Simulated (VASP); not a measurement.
# Y (P6_3/mmc) in VASP: further runs, part 2 of 2

VASP 6.6.1. The steps go on from the part before.

**3. Single point, PBE**

This run uses another cell than the first one, of 21.64 Å³/atom.

Contents of INCAR:

```
SYSTEM = Y
ALGO = Fast
EDIFF = 1E-6
ENCUT = 520
GGA = PE
ISIF = 2
ISMEAR = 0
LASPH = .True.
LCHARG = .False.
LREAL = .False.
LWAVE = .False.
NBANDS = 30
NELM = 60
PREC = Accurate
SIGMA = 0.1
```

Contents of KPOINTS:

```
k-points
0
Gamma
  15 15 4
  0 0 0
```

Contents of POSCAR:

```
Y
1.0
    3.1474375956      0.0000000000      0.0000000000
   -1.5737187978      2.7257609147      0.0000000000
    0.0000000000      0.0000000000     10.0912045984
Y
4
Direct
    0.0000000000      0.0000000000      0.0000000000
    0.3333333333      0.6666666667      0.2500000000
    0.0000000000      0.0000000000      0.5000000000
    0.6666666667      0.3333333333      0.7500000000
```

Potentials or basis: VASP PAW PBE potentials, release 64 (Y_sv).

The run is started by

```bash
cat potpaw_PBE.64/Y_sv/POTCAR > POTCAR
mpirun -np 1 vasp_std > vasp.out
```

OUTCAR:

```text
SYSTEM = Y
   EDIFF = 1E-6
   ENCUT = 520
   GGA = PE
   ISIF = 2
   ISMEAR = 0
   LASPH = .True.
   LREAL = .False.
   NELM = 60
   PREC = Accurate

 ion  position               nearest neighbor table
   1  0.000  0.000  0.000-   2 3.11   4 3.11   4 3.11   2 3.11   4 3.11   2 3.11
   2  0.333  0.667  0.250-   1 3.11   3 3.11   1 3.11   3 3.11   1 3.11   3 3.11
   3  0.000  0.000  0.500-   2 3.11   4 3.11   4 3.11   2 3.11   4 3.11   2 3.11
   4  0.667  0.333  0.750-   1 3.11   3 3.11   1 3.11   3 3.11   1 3.11   3 3.11

  LATTYP: Found a hexagonal cell.
 ALAT       =     3.1474375956
 C/A-ratio  =     3.2061651079

  Lattice vectors:

 A1 = (   3.1474375956,   0.0000000000,   0.0000000000)
 A2 = (  -1.5737187978,   2.7257609147,   0.0000000000)
 A3 = (   0.0000000000,   0.0000000000,  10.0912045984)

Analysis of symmetry for initial positions (statically):
=====================================================================
 Subroutine PRICEL returns:
 Original cell was already a primitive cell.

 Routine SETGRP: Setting up the symmetry group for a
 hexagonal supercell.

 Subroutine GETGRP returns: Found 24 space group operations
 (whereof 12 operations were pure point group operations)
 out of a pool of 24 trial point group operations.

The static configuration has the point symmetry D_3d.
 The point group associated with its full space group is D_6h.

Analysis of symmetry for dynamics (positions and initial velocities):
=====================================================================
 Subroutine PRICEL returns:
 Original cell was already a primitive cell.

 Routine SETGRP: Setting up the symmetry group for a
 hexagonal supercell.

 Subroutine GETGRP returns: Found 24 space group operations
 (whereof 12 operations were pure point group operations)
 out of a pool of 24 trial point group operations.

The dynamic configuration has the point symmetry D_3d.
 The point group associated with its full space group is D_6h.

 Subroutine INISYM returns: Found 24 space group operations
 (whereof 12 operations are pure point group operations),
 and found     1 'primitive' translations

----------------------------------------------------------------------------------------

                                     Primitive cell

  volume of cell :      86.5741

  direct lattice vectors                    reciprocal lattice vectors
     3.147437596  0.000000000  0.000000000     0.317718770  0.183435017  0.000000000
    -1.573718798  2.725760915  0.000000000     0.000000000  0.366870034  0.000000000
     0.000000000  0.000000000 10.091204598     0.000000000  0.000000000  0.099096197

  length of vectors
     3.147437596  3.147437596 10.091204598     0.366870034  0.366870034  0.099096197

  position of ions in fractional coordinates (direct lattice)
     0.000000000  0.000000000  0.000000000
     0.333333333  0.666666667  0.250000000
     0.000000000  0.000000000  0.500000000
     0.666666667  0.333333333  0.750000000

  ion indices of the primitive-cell ions
   primitive index   ion index
                 1           1
                 2           2
                 3           3
                 4           4

[... 26 lines left out ...]
 Following reciprocal coordinates:
            Coordinates               Weight
  0.000000  0.000000  0.000000      1.000000
  0.066667  0.000000  0.000000      6.000000
  0.133333  0.000000  0.000000      6.000000
  0.200000  0.000000  0.000000      6.000000
  0.266667  0.000000  0.000000      6.000000
  0.333333  0.000000  0.000000      6.000000
[... 16 lines left out ...]
  0.333333  0.200000  0.000000     12.000000
  0.400000  0.200000  0.000000      6.000000
 [... further k-points ...]
   k-points           NKPTS =     81   k-points in BZ     NKDIM =     81   number of bands    NBANDS=     30
   number of dos      NEDOS =    301   number of ions     NIONS =      4
   total plane-waves  NPLWV =  46080
   dimension x,y,z NGX =    24 NGY =   24 NGZ =   80
   dimension x,y,z NGXF=    48 NGYF=   48 NGZF=  160
   ions per type =               4
   NGX,Y,Z   is equivalent  to a cutoff of  12.68, 12.68, 13.18 a.u.
   NGXF,Y,Z  is equivalent  to a cutoff of  25.35, 25.35, 26.36 a.u.
 SYSTEM =  Y
   PREC   = accura    normal or accurate (medium, high low for compatibility)
   ISTART =      0    job   : 0-new  1-cont  2-samecut
   ICHARG =      2    charge: 1-file 2-atom 10-const
   ISPIN  =      1    spin polarized calculation?
   LNONCOLLINEAR =      F non collinear calculations
   LSORBIT =      F    spin-orbit coupling
   LASPH  =      T    aspherical Exc in radial PAW
   ENCUT  =  520.0 eV  38.22 Ry    6.18 a.u.   5.85  5.85 18.76*2*pi/ulx,y,z
   NELM   =     60;   NELMIN=  2; NELMDL= -5     # of ELM steps
   EDIFF  = 0.1E-05   stopping-criterion for ELM
   LREAL  =      F    real-space projection
   EDIFFG = 0.1E-04   stopping-criterion for IOM
   NSW    =      0    number of steps for IOM
   IBRION =     -1    ionic relax: 0-MD 1-quasi-New 2-CG
   NFREE  =      0    steps in history (QN), initial steepest desc. (CG)
   ISIF   =      2    stress and relaxation
   ISYM   =      2    0-nonsym 1-usesym 2-fastsym
   POTIM  = 0.5000    time-step for ionic-motion
   TEBEG  =    0.0;   TEEND  =   0.0 temperature during run
   PSTRESS=    0.0 pullay stress
   NELECT =      44.0000    total number of electrons
   NUPDOWN=      -1.0000    fix difference up-down
   EMIN   =  10.00;   EMAX   =-10.00  energy-range for DOS
   EFERMI =   0.00;   METHOD = LEGACY
   ISMEAR =     0;   SIGMA  =   0.10  broadening in eV -4-tet -1-fermi 0-gaus
   EFERMI_NEDOS =   21; number of points for ismear=-14 and -15
   IALGO  =     68    algorithm
   IMIX   =      4    mixing-type and parameters
     AMIX     =   0.40;   BMIX     =  1.00
     AMIX_MAG =   1.60;   BMIX_MAG =  1.00
  volume/ion in A,a.u.               =      21.64       146.06
  Fermi-wavevector in a.u.,A,eV,Ry     =   1.306461  2.468853 23.222970  1.706840
  Thomas-Fermi vector in A             =   2.437261
   LORBIT       =      0    0 simple, 1 ext, 2 COOP (PROOUT), +10 PAW based schemes
   GGA     = PE    functional components
   LHFCALC =     F    Hartree Fock is set to
   AEXX    =    0.0000 exact exchange contribution
   IVDW    =     0    specifies the selected vdW correction
   LEPSILON=     F    determine dielectric tensor
   LRPA    =     F    only Hartree local field effects (RPA)
 non-spin polarized calculation
 RMM-DIIS sequential band-by-band and
 Gauss-broadening in eV      SIGMA  =   0.10
  energy-cutoff  :      520.00
  volume of cell :       86.57
 maximum number of plane-waves:      2359
 NGX is ok and might be reduce to    24

 number of electron      44.0000003 magnetization

 Free energy of the ion-electron system (eV)
  ---------------------------------------------------
  ext. energy  EPLUGINS =         0.00000000
  ---------------------------------------------------
  free energy    TOTEN  =       -22.71260800 eV

  energy without entropy =      -22.69270961  energy(sigma->0) =      -22.70265881

 E-fermi :   5.3605     XC(G=0): -11.1849

 val. band max:        5.3543135732   @ k =   0.3333   0.2000   0.2500
 cond. band min:       5.3676800324   @ k =   0.2667   0.1333   0.0000
 fundamental gap:      0.0133664592
 Fermi energy:         5.3605299860

 k-point     1 :       0.0000    0.0000    0.0000
  band No.  band energies     occupation
      1     -36.6698      2.00000
      2     -36.5022      2.00000
      3     -36.4795      2.00000
      4     -36.3043      2.00000
      5     -17.6936      2.00000
      6     -16.7593      2.00000
[... 781 lines left out ...]
     29       8.3294      0.00000
     30       9.2615      0.00000

 [... further k-points ...]

------------------------ aborting loop because EDIFF is reached ----------------------------------------

  FORCE on cell =-STRESS in cart. coord.  units (eV):
  Direction    XX          YY          ZZ          XY          YZ          ZX
  --------------------------------------------------------------------------------------
  -------------------------------------------------------------------------------------
  Total       16.0321276     16.0321276     16.0463818      0.0000000      0.0000000      0.0000000
  in kB      296.6974712    296.6974712    296.9612653      0.0000000      0.0000000      0.0000000
  external PRESSURE =     296.7854026 kB  Pullay stress =       0.0000000 kB

 VOLUME and BASIS-vectors are now :
 -----------------------------------------------------------------------------
  energy-cutoff  :      520.00
  volume of cell :       86.57
      direct lattice vectors                 reciprocal lattice vectors
     3.147437596  0.000000000  0.000000000     0.317718770  0.183435017  0.000000000
    -1.573718798  2.725760915  0.000000000     0.000000000  0.366870034  0.000000000
     0.000000000  0.000000000 10.091204598     0.000000000  0.000000000  0.099096197

 POSITION                                       TOTAL-FORCE (eV/Angst)
 -----------------------------------------------------------------------------------
      0.00000      0.00000      0.00000         0.000000      0.000000     -0.000000
     -0.00000      1.81717      2.52280         0.000000     -0.000000      0.000000
      0.00000      0.00000      5.04560         0.000000      0.000000     -0.000000
      1.57372      0.90859      7.56840        -0.000000      0.000000      0.000000
 -----------------------------------------------------------------------------------
    total drift:                               -0.000000      0.000000     -0.000000

  FREE ENERGIE OF THE ION-ELECTRON SYSTEM (eV)
  ---------------------------------------------------
  free  energy   TOTEN  =       -22.7126080012 eV

  energy  without entropy=      -22.6927096118  energy(sigma->0) =      -22.70265881
```

stdout:

```text
POSCAR found type information on POSCAR Y
 POSCAR found :  1 types and       4 ions
 scaLAPACK will be used
 LDA part: xc-table for (Slater+PW92), standard interpolation
 POSCAR, INCAR and KPOINTS ok, starting setup
 FFT: planning ... GRIDC
 FFT: planning ... GRID_SOFT
 FFT: planning ... GRID
 WAVECAR not read
 entering main loop
WARNING in EDDRMM: call to ZHEGV failed, returncode =   6  3     24
WARNING in EDDRMM: call to ZHEGV failed, returncode =   6  3     23
WARNING in EDDRMM: call to ZHEGV failed, returncode =   8  4     18
```

Run time: 5.9 min. Hardware: 1 thread of Intel Xeon Platinum 8375C at 2.90GHz (Ice Lake), shared host; peak memory 0.33 GiB.

What came out:

```yaml
Free_energy: -22.7126 eV
Pressure: 29.7 GPa
Band_gap_on_the_k_mesh: zero (bands 22 and 23 overlap by 2.15 eV)
```

Levels at points of the mesh, in eV from the Fermi level:
```tsv
k point	band 20	band 21	band 22	band 23	band 24	band 25
(0.00, 0.00, 0.00)	-2.58	1.02	1.09	1.78	1.78	1.89
(0.00, 0.00, 0.50)	-2.54	1.71	1.71	1.83	1.83	1.97
```

Caveat: the cell stands under pressure.
